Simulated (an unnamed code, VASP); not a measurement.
One calculation of BaTiO3, two programs

```
CELL_PARAMETERS angstrom
2.81744 1.62665 2.30867
-2.81744 1.62665 2.30867
0.00000 -3.25330 2.30867
ATOMIC_POSITIONS crystal
Ba 0.99760 0.99760 0.99760
Ti 0.48642 0.48642 0.48642
O 0.50960 0.50960 0.01598
O 0.01598 0.50960 0.50960
O 0.50960 0.01598 0.50960
```

Alike in both runs: functional PBEsol; k mesh 9 × 9 × 9; occupations gaussian, width 0.02 eV; no spin polarisation.

The unnamed code relaxed the structure, and its values are those at the end. VASP's run is a single point on that final structure, the one shown.

|  | VASP | unnamed code |
| --- | --- | --- |
| version | VASP 6.6.1 | unnamed code |
| potentials or method | VASP PAW PBE potentials, release 64 (Ba_sv, Ti_sv, O), cutoff 600 eV | scalar-relativistic, all-electron LAPW |

```csv
,VASP,unnamed code,unnamed code less VASP
gap on the k mesh at the Fermi level (eV),2.31,2.36,+0.052
least direct gap on the mesh (eV),2.63,2.64,+0.012
pressure (GPa),1.8,0.0,-1.77
rms of the force components (eV/Å),0.026,0.000,-0.0255
```

VASP's potentials were made for PBE, not for PBEsol. The unnamed code ran all-electron here, and VASP with PAW potentials.

Neither program's run includes spin-orbit coupling.

Run times:

|  | unnamed code | VASP |
| --- | --- | --- |
| wall time | 5.8 min | not given |
| run on | 2 threads | 1 core |
| processor | Intel Xeon 6975P-C (Granite Rapids) | virtual AMD Turin |
| launch command | `dft run input.yaml --threads 2 --pin off --max-ram 5120MiB --backend cpu --events-out ev --progress --plain --runs-dir out` | `mpirun -np 1 vasp_std > vasp.out` |

Each run was timed once on a shared host, so it is rough. The unnamed code's time covers its whole relaxation, of 8 steps. The unnamed code was a development build. These times show the scale of the cost.
